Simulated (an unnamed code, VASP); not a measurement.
One calculation of C13O, two programs

```
C O
1.0
     4.93269    0.00000    0.00000
     0.00000    8.52230    0.00000
     0.00000    0.00000   22.94161
C O
13 1
Direct
  0.00000 0.00000 0.17436
  0.50000 0.00000 0.17436
  0.25000 0.00000 0.20539
  0.75000 0.00000 0.20539
  0.25000 0.00000 0.26746
  0.75000 0.00000 0.26746
  0.00000 0.00000 0.29771
  0.50000 0.00000 0.29771
  0.00000 0.00000 0.36262
  0.50000 0.00000 0.36262
  0.25000 0.00000 0.38975
  0.75000 0.00000 0.38975
  0.12500 0.82745 0.43857
  0.12500 0.17255 0.43857
```

Alike in both runs: task single point; functional PBE; k mesh 6 × 3 × 1; occupations gaussian, width 0.1 eV; no spin polarisation.

```csv
,VASP,unnamed code
version,VASP 6.6.1,unnamed code
potentials or method,"VASP PAW PBE potentials, release 64 (C, O)","scalar-relativistic, plane waves, PAW"
plane-wave cutoff (eV),520,420
valence electrons in the cell,58,58
```

|  | VASP | unnamed code | unnamed code less VASP |
| --- | --- | --- | --- |
| gap on the k mesh at the Fermi level (eV) | none | none | - |
| rms of the force components (eV/Å) | 1.688 | 1.692 | +0.0037 |

Atom by atom the forces differ by 0.014 eV/Å (rms over components). A gap of «none» marks a metal or a gap that the smearing closes. With one functional, cell and mesh, what is left measures potentials, basis and numerics.

Cost of the runs:

|  | VASP | unnamed code |
| --- | --- | --- |
| wall time | not given | 23 s |
| run on | 1 core | 1 thread |
| processor | Intel Xeon 8259CL | AMD EPYC 9R45 (Zen 5) |
| launch command | `mpirun -np 1 vasp_std > vasp.out` | `dft run input.yaml --threads 1 --pin off --max-ram 3072MiB --backend cpu --events-out ev --progress --plain --runs-dir out` |

Each run was timed once on a shared host, so it is rough. A time includes anything else that the run computed. The unnamed code was a development build.
